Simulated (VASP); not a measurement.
A run of VASP 6.6.1 is set up as follows.

File INCAR:

```
SYSTEM = Ru
  PREC = Accurate
  ENCUT = 400
  EDIFF = 1E-6
  ISMEAR = -1
  SIGMA = 0.02
  LREAL = .False.
  LASPH = .True.
  NELM = 120
  ALGO = Normal
  ISIF = 2
  LWAVE = .False.
  LCHARG = .False.
  LDIPOL = .True.
  IDIPOL = 3
  DIPOL = 0.5 0.5 0.500
  GGA = PE
  NBANDS = 13
  GGA_COMPAT = .False.
  NELMDL = -8
```

The input KPOINTS:

```
regular mesh
0
Gamma
  16 16 1
  0 0 0
```

File POSCAR:

```
Ru
1.0
    2.1885384840      0.0000000000      0.0000000000
    0.0000000000      2.1885384840      0.0000000000
    0.0000000000      0.0000000000     16.0000000000
Ru
1
Direct
    0.0000000000      0.0000000000      0.5000000000
```

Potentials or basis: VASP PAW PBE potentials, release 64 (Ru_pv).

Run with:

```bash
$ cat potpaw_PBE.64/Ru_pv/POTCAR > POTCAR
$ mpirun -np 1 vasp_std > vasp.out
```

(1) Estimate the band gap on the k mesh.

Answers

(1) zero (bands 7 and 8 overlap by 2.72 eV).

Caveat: the cell differs from its parent crystal (plane stretched by 0.92).

Run time: the PBE single point behind this took 34 s of wall time on one MPI rank of Intel Xeon 8481C. The host was shared with other jobs, which can slow a run.
